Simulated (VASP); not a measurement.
# AlH5 (P6/mmm) in VASP: further runs

AlH5 is run at these levels: PBE, PBEsol; tasks: single point, relaxation of cell and atoms.

Everything below comes from runs of VASP 6.6.1. Logs are shortened: lines on timing, memory, paths and dates and some standing lists are left out, and cuts for length are marked.

### Step 1. The cell of the first run

Symmetry: P6/mmm, No. 191, hexagonal system. The conventional cell has a = 4.275 Å, b = 4.275 Å, c = 3.564 Å, α = 90.00°, β = 90.00°, γ = 120.00°. Within 3.3 Å of Al (site symmetry 6/mmm) lie 18 H at 2.47 to 2.78 Å. Within 2.8 Å of H (site symmetry mmm) lie 8 H at 2.14 to 2.17 Å and 4 Al at 2.78 Å. H (site symmetry -6m2) has 9 H at 2.17 to 2.47 Å and 3 Al at 2.47 Å within 2.9 Å.

The cell was generated, and may not be a known phase.

### Step 2. Single point, PBE

INCAR reads:

```
PREC = Accurate ; ENCUT = 500
EDIFF = 1E-6 ; ISMEAR = 0
SIGMA = 0.1 ; LREAL = False
LASPH = True ; NELM = 120
ALGO = Normal ; ISIF = 2
LWAVE = False ; LCHARG = False
GGA = PE ; NBANDS = 13
GGA_COMPAT = False
```

KPOINTS reads:

```
regular mesh
0
Gamma
  6 6 6
```

POSCAR reads:

```
AlH5
1.0
    4.2748618200      0.0000000000      0.0000000000
   -2.1374309100      3.7021389300      0.0000000000
    0.0000000000      0.0000000000      3.5638478800
Al H
1 5
Direct
    0.0000000000      0.0000000000      0.0000000000
    0.5000000000      0.0000000000      0.5000000000
    0.5000000000      0.5000000000      0.5000000000
    0.0000000000      0.5000000000      0.5000000000
    0.3333333300      0.6666666700      0.0000000000
    0.6666666700      0.3333333300      0.0000000000
```

Potentials or basis: VASP PAW PBE potentials, release 64 (Al, H).

Launch:

```
$ cat potpaw_PBE.64/Al/POTCAR potpaw_PBE.64/H/POTCAR > POTCAR
$ mpirun -np 1 vasp_std > vasp.out
```

OUTCAR:

```text
PREC = Accurate
   ENCUT = 500
   EDIFF = 1E-6
   ISMEAR = 0
   LREAL = False
   LASPH = True
   NELM = 120
   ISIF = 2
   GGA = PE

 ion  position               nearest neighbor table
   1  0.000  0.000  0.000-
   2  0.500  0.000  0.500-
   3  0.500  0.500  0.500-
   4  0.000  0.500  0.500-
   5  0.333  0.667  0.000-
   6  0.667  0.333  0.000-

  LATTYP: Found a hexagonal cell.
 ALAT       =     4.2748618200
 C/A-ratio  =     0.8336755736

  Lattice vectors:

 A1 = (   4.2748618200,   0.0000000000,   0.0000000000)
 A2 = (  -2.1374309100,   3.7021389300,   0.0000000000)
 A3 = (   0.0000000000,   0.0000000000,   3.5638478800)

Analysis of symmetry for initial positions (statically):
=====================================================================
 Subroutine PRICEL returns:
 Original cell was already a primitive cell.

 Routine SETGRP: Setting up the symmetry group for a
 hexagonal supercell.

 Subroutine GETGRP returns: Found 24 space group operations
 (whereof 24 operations were pure point group operations)
 out of a pool of 24 trial point group operations.

The static configuration has the point symmetry D_6h.

Analysis of symmetry for dynamics (positions and initial velocities):
=====================================================================
 Subroutine PRICEL returns:
 Original cell was already a primitive cell.

 Routine SETGRP: Setting up the symmetry group for a
 hexagonal supercell.

 Subroutine GETGRP returns: Found 24 space group operations
 (whereof 24 operations were pure point group operations)
 out of a pool of 24 trial point group operations.

The dynamic configuration has the point symmetry D_6h.

 Subroutine INISYM returns: Found 24 space group operations
 (whereof 24 operations are pure point group operations),
 and found     1 'primitive' translations

----------------------------------------------------------------------------------------

                                     Primitive cell

  volume of cell :      56.4019

  direct lattice vectors                    reciprocal lattice vectors
     4.274861820  0.000000000  0.000000000     0.233925690  0.135057060  0.000000000
    -2.137430910  3.702138930  0.000000000     0.000000000  0.270114120  0.000000000
     0.000000000  0.000000000  3.563847880     0.000000000  0.000000000  0.280595590

  length of vectors
     4.274861820  4.274861817  3.563847880     0.270114120  0.270114120  0.280595590

  position of ions in fractional coordinates (direct lattice)
     0.000000000  0.000000000  0.000000000
     0.500000000  0.000000000  0.500000000
     0.500000000  0.500000000  0.500000000
     0.000000000  0.500000000  0.500000000
     0.333333330  0.666666670  0.000000000
     0.666666670  0.333333330  0.000000000

  ion indices of the primitive-cell ions
   primitive index   ion index
                 1           1
                 2           2
                 3           3
                 4           4
                 5           5
                 6           6

----------------------------------------------------------------------------------------

 KPOINTS: regular mesh

Automatic generation of k-mesh.
 Grid dimensions read from file:
 generate k-points for:    6    6    6

 Generating k-lattice:

  Cartesian coordinates                     Fractional coordinates (reciprocal lattice)
     0.038987615  0.022509510  0.000000000     0.166666667  0.000000000  0.000000000
     0.000000000  0.045019020  0.000000000     0.000000000  0.166666667  0.000000000
     0.000000000  0.000000000  0.046765932     0.000000000  0.000000000  0.166666667

  Length of vectors
     0.045019020  0.045019020  0.046765932

  Shift w.r.t. Gamma in fractional coordinates (k-lattice)
     0.000000000  0.000000000  0.000000000

 Subroutine IBZKPT returns following result:
 ===========================================

 Found     28 irreducible k-points:

 Following reciprocal coordinates:
            Coordinates               Weight
  0.000000  0.000000  0.000000      1.000000
  0.166667 -0.000000  0.000000      6.000000
  0.333333 -0.000000  0.000000      6.000000
  0.500000 -0.000000  0.000000      3.000000
  0.166667  0.166667  0.000000      6.000000
  0.333333  0.166667  0.000000     12.000000
[... 16 lines left out ...]
  0.166667 -0.000000  0.500000      6.000000
  0.333333 -0.000000  0.500000      6.000000
 [... further k-points ...]
   k-points           NKPTS =     28   k-points in BZ     NKDIM =     28   number of bands    NBANDS=     13
   number of dos      NEDOS =    301   number of ions     NIONS =      6
   total plane-waves  NPLWV =  28672
   dimension x,y,z NGX =    32 NGY =   32 NGZ =   28
   dimension x,y,z NGXF=    64 NGYF=   64 NGZF=   56
   ions per type =               1   5
   NGX,Y,Z   is equivalent  to a cutoff of  12.44, 12.44, 13.06 a.u.
   NGXF,Y,Z  is equivalent  to a cutoff of  24.89, 24.89, 26.12 a.u.
 SYSTEM =  unknown system
   PREC   = accura    normal or accurate (medium, high low for compatibility)
   ISTART =      0    job   : 0-new  1-cont  2-samecut
   ICHARG =      2    charge: 1-file 2-atom 10-const
   ISPIN  =      1    spin polarized calculation?
   LNONCOLLINEAR =      F non collinear calculations
   LSORBIT =      F    spin-orbit coupling
   LASPH  =      T    aspherical Exc in radial PAW
   ENCUT  =  500.0 eV  36.75 Ry    6.06 a.u.   7.79  7.79  6.50*2*pi/ulx,y,z
   NELM   =    120;   NELMIN=  2; NELMDL= -5     # of ELM steps
   EDIFF  = 0.1E-05   stopping-criterion for ELM
   LREAL  =      F    real-space projection
   EDIFFG = 0.1E-04   stopping-criterion for IOM
   NSW    =      0    number of steps for IOM
   IBRION =     -1    ionic relax: 0-MD 1-quasi-New 2-CG
   NFREE  =      0    steps in history (QN), initial steepest desc. (CG)
   ISIF   =      2    stress and relaxation
   ISYM   =      2    0-nonsym 1-usesym 2-fastsym
   POTIM  = 0.5000    time-step for ionic-motion
   TEBEG  =    0.0;   TEEND  =   0.0 temperature during run
   PSTRESS=    0.0 pullay stress
   NELECT =       8.0000    total number of electrons
   NUPDOWN=      -1.0000    fix difference up-down
   EMIN   =  10.00;   EMAX   =-10.00  energy-range for DOS
   EFERMI =   0.00;   METHOD = LEGACY
   ISMEAR =     0;   SIGMA  =   0.10  broadening in eV -4-tet -1-fermi 0-gaus
   EFERMI_NEDOS =   21; number of points for ismear=-14 and -15
   IALGO  =     38    algorithm
   IMIX   =      4    mixing-type and parameters
     AMIX     =   0.40;   BMIX     =  1.00
     AMIX_MAG =   1.60;   BMIX_MAG =  1.00
  volume/ion in A,a.u.               =       9.40        63.44
  Fermi-wavevector in a.u.,A,eV,Ry     =   0.853769  1.613389  9.917570  0.728921
  Thomas-Fermi vector in A             =   1.970262
   LORBIT       =      0    0 simple, 1 ext, 2 COOP (PROOUT), +10 PAW based schemes
   GGA     = PE    functional components
   LHFCALC =     F    Hartree Fock is set to
   AEXX    =    0.0000 exact exchange contribution
   IVDW    =     0    specifies the selected vdW correction
   LEPSILON=     F    determine dielectric tensor
   LRPA    =     F    only Hartree local field effects (RPA)
 non-spin polarized calculation
 Gauss-broadening in eV      SIGMA  =   0.10
  energy-cutoff  :      500.00
  volume of cell :       56.40
 maximum number of plane-waves:      1447
 NGX is ok and might be reduce to    32

 number of electron       8.0000001 magnetization

 Free energy of the ion-electron system (eV)
  ---------------------------------------------------
  ext. energy  EPLUGINS =         0.00000000
  ---------------------------------------------------
  free energy    TOTEN  =       -12.56688739 eV

  energy without entropy =      -12.55216533  energy(sigma->0) =      -12.55952636

 E-fermi :   0.8363     XC(G=0):  -8.6300

 val. band max:        0.7917455982   @ k =   0.0000   0.0000   0.0000
 cond. band min:       0.8503652754   @ k =   0.1667  -0.0000   0.1667
 fundamental gap:      0.0586196772
 Fermi energy:         0.8363125156

 k-point     1 :       0.0000    0.0000    0.0000
  band No.  band energies     occupation
      1      -7.9579      2.00000
      2       0.7917      1.47148
      3       1.0179      0.01022
      4       1.1060      0.00014
      5       1.1060      0.00014
      6       2.0839      0.00000
      7       3.6683      0.00000
      8       3.6683      0.00000
      9       5.0765      0.00000
     10      11.5822      0.00000
     11      11.5822      0.00000
     12      13.0860      0.00000
     13      13.4993      0.00000

 k-point     2 :       0.1667   -0.0000    0.0000
  band No.  band energies     occupation
      1      -7.6709      2.00000
      2      -1.1475      2.00000
      3       0.6369      1.99520
      4       0.6743      1.97805
      5       1.2803      0.00000
      6       2.5508      0.00000
      7       4.4690      0.00000
      8       5.3203      0.00000
      9       5.7059      0.00000
     10      11.1508      0.00000
     11      11.4378      0.00000
     12      12.0976      0.00000
     13      12.2676      0.00000

 k-point     3 :       0.3333   -0.0000    0.0000
  band No.  band energies     occupation
      1      -6.8197      2.00000
      2      -3.4216      2.00000
      3      -0.2136      2.00000
      4       0.0398      2.00000
      5       1.8315      0.00000
      6       3.2801      0.00000
      7       5.8026      0.00000
      8       5.9854      0.00000
      9       7.7273      0.00000
     10      10.0691      0.00000
     11      10.7073      0.00000
     12      11.5562      0.00000
     13      13.0812      0.00000

 k-point     4 :       0.5000   -0.0000    0.0000
  band No.  band energies     occupation
      1      -5.6647      2.00000
      2      -5.0870      2.00000
      3      -0.5031      2.00000
      4      -0.1849      2.00000
      5       2.3471      0.00000
      6       3.1238      0.00000
      7       6.4246      0.00000
      8       6.5443      0.00000
      9       8.9872      0.00000
     10       9.0280      0.00000
     11       9.8096      0.00000
     12      12.1478      0.00000
     13      13.1515      0.00000

 k-point     5 :       0.1667    0.1667    0.0000
  band No.  band energies     occupation
      1      -7.1012      2.00000
      2      -2.4249      2.00000
      3      -1.5495      2.00000
      4       1.6523      0.00000
      5       2.0288      0.00000
      6       2.6345      0.00000
      7       5.0845      0.00000
      8       5.7799      0.00000
      9       7.4146      0.00000
     10      10.7385      0.00000
     11      10.8034      0.00000
     12      11.9659      0.00000
     13      12.0837      0.00000
[... 257 lines left out ...]
 k-point    22 :       0.0000    0.0000    0.5000
  band No.  band energies     occupation
      1      -5.3327      2.00000
      2      -5.0468      2.00000
      3       1.4218      0.00000
      4       1.9525      0.00000
      5       1.9525      0.00000
      6       4.0402      0.00000
      7       5.0844      0.00000
      8       5.2632      0.00000
      9       5.2632      0.00000
     10       7.9169      0.00000
     11       7.9169      0.00000
     12       8.1403      0.00000
     13       8.1403      0.00000

 k-point    23 :       0.1667   -0.0000    0.5000
  band No.  band energies     occupation
      1      -5.0483      2.00000
      2      -4.7744      2.00000
      3       0.7675      1.66923
      4       1.0485      0.00270
      5       1.7520      0.00000
      6       2.4769      0.00000
      7       4.2509      0.00000
      8       4.7010      0.00000
      9       6.5296      0.00000
     10       8.8045      0.00000
     11       9.0350      0.00000
     12       9.6485      0.00000
     13       9.7519      0.00000

 k-point    24 :       0.3333   -0.0000    0.5000
  band No.  band energies     occupation
      1      -4.2063      2.00000
      2      -3.9742      2.00000
      3      -0.9719      2.00000
      4      -0.7789      2.00000
      5       1.4024      0.00000
      6       1.4123      0.00000
      7       3.5177      0.00000
      8       4.0293      0.00000
      9       8.2727      0.00000
     10      10.3756      0.00000
     11      11.3521      0.00000
     12      11.7316      0.00000
     13      13.1115      0.00000

 [... further k-points ...]

------------------------ aborting loop because EDIFF is reached ----------------------------------------

  FORCE on cell =-STRESS in cart. coord.  units (eV):
  Direction    XX          YY          ZZ          XY          YZ          ZX
  --------------------------------------------------------------------------------------
  -------------------------------------------------------------------------------------
  Total       -6.9092154     -6.9092154     -6.0456848      0.0000000     -0.0000000     -0.0000000
  in kB     -196.2661326   -196.2661322   -171.7363117      0.0000000     -0.0000000     -0.0000000
  external PRESSURE =    -188.0895255 kB  Pullay stress =       0.0000000 kB

 VOLUME and BASIS-vectors are now :
 -----------------------------------------------------------------------------
  energy-cutoff  :      500.00
  volume of cell :       56.40
      direct lattice vectors                 reciprocal lattice vectors
     4.274861820  0.000000000  0.000000000     0.233925690  0.135057060  0.000000000
    -2.137430910  3.702138930  0.000000000     0.000000000  0.270114120  0.000000000
     0.000000000  0.000000000  3.563847880     0.000000000  0.000000000  0.280595590

 POSITION                                       TOTAL-FORCE (eV/Angst)
 -----------------------------------------------------------------------------------
      0.00000      0.00000      0.00000         0.000000      0.000000      0.000000
      2.13743      0.00000      1.78192         0.000000      0.000000      0.000000
      1.06872      1.85107      1.78192         0.000000      0.000000      0.000000
     -1.06872      1.85107      1.78192         0.000000      0.000000      0.000000
     -0.00000      2.46809      0.00000        -0.000000      0.000000     -0.000000
      2.13743      1.23405      0.00000         0.000000      0.000000      0.000000
 -----------------------------------------------------------------------------------
    total drift:                               -0.000000      0.000000      0.000000

  FREE ENERGIE OF THE ION-ELECTRON SYSTEM (eV)
  ---------------------------------------------------
  free  energy   TOTEN  =       -12.5668873901 eV

  energy  without entropy=      -12.5521653326  energy(sigma->0) =      -12.55952636
```

Wall time 18 s (1 thread of Intel Xeon (Emerald Rapids), shared host); peak memory 0.17 GiB.

Results:

```yaml
Free_energy: -12.5669 eV
Pressure: -18.8 GPa
Band_gap_on_the_k_mesh: zero (bands 4 and 5 overlap by 4.03 eV)
```

Caveat: the cell stands under tension.

### Step 3. Single point, PBE

This run uses another cell than the first one, of 5.47 Å³/atom.

INCAR reads:

```
ALGO     = Normal         # electronic algorithm
EDIFF    = 1E-6           # SCF threshold, eV
ENCUT    = 500            # plane-wave cutoff, eV
GGA      = PE             # functional
GGA_COMPAT= F            
ISIF     = 2              # what is computed and relaxed
ISMEAR   = 0              # smearing method
LASPH    = T              # aspherical terms in the spheres
LCHARG   = F              # write CHGCAR
LREAL    = F              # projectors in reciprocal space
LWAVE    = F              # write WAVECAR
NBANDS   = 13             # bands
NELM     = 120            # most SCF steps
PREC     = Accurate       # precision mode
SIGMA    = 0.1            # smearing width, eV
```

KPOINTS reads:

```
k-points
0
Gamma
  12 12 10
```

POSCAR reads:

```
AlH5
1.0
    3.1839424727      0.0000000000      0.0000000000
   -1.5919712363      2.7573750656      0.0000000000
    0.0000000000      0.0000000000      3.7393921414
Al H
1 5
Direct
    0.0000000000      0.0000000000      0.0000000000
    0.5000000000      0.0000000000      0.5000000000
    0.5000000000      0.5000000000      0.5000000000
    0.0000000000      0.5000000000      0.5000000000
    0.3333333333      0.6666666667      0.0000000000
    0.6666666667      0.3333333333      0.0000000000
```

Potentials or basis: VASP PAW PBE potentials, release 64 (Al, H).

Launch:

```
$ cat potpaw_PBE.64/Al/POTCAR potpaw_PBE.64/H/POTCAR > POTCAR
$ mpirun -np 1 vasp_std > vasp.out
```

Run time: 32 s. Hardware: 1 thread of Intel Xeon 8481C, shared host; peak memory 0.16 GiB.

Results (log left out):

* Free energy: -15.8656 eV
* Pressure: -0.3 GPa
* Band gap on the k mesh: zero (bands 4 and 5 overlap by 7.95 eV)

Levels at points of the mesh, in eV from the Fermi level:
| k point | band 1 | band 2 | band 3 | band 4 | band 5 | band 6 | band 7 | band 8 | band 9 |
| --- | --- | --- | --- | --- | --- | --- | --- | --- | --- |
| (0.00, 0.00, 0.00) | -13.54 | -5.80 | -0.05 | 1.83 | 3.44 | 3.44 | 7.02 | 7.02 | 7.71 |
| (0.50, 0.00, 0.00) | -9.72 | -7.92 | -2.57 | -0.66 | 0.77 | 1.85 | 4.18 | 4.94 | 8.13 |
| (0.00, 0.00, 0.50) | -11.56 | -10.49 | 2.15 | 4.38 | 4.38 | 7.43 | 7.53 | 8.23 | 8.23 |
| (0.50, 0.00, 0.50) | -7.93 | -6.65 | -5.93 | -4.97 | 2.31 | 2.42 | 4.11 | 5.08 | 13.38 |

(Continued in part 2 of 2.)

The gap in the log of VASP goes by the Fermi energy; the results here count the filled bands.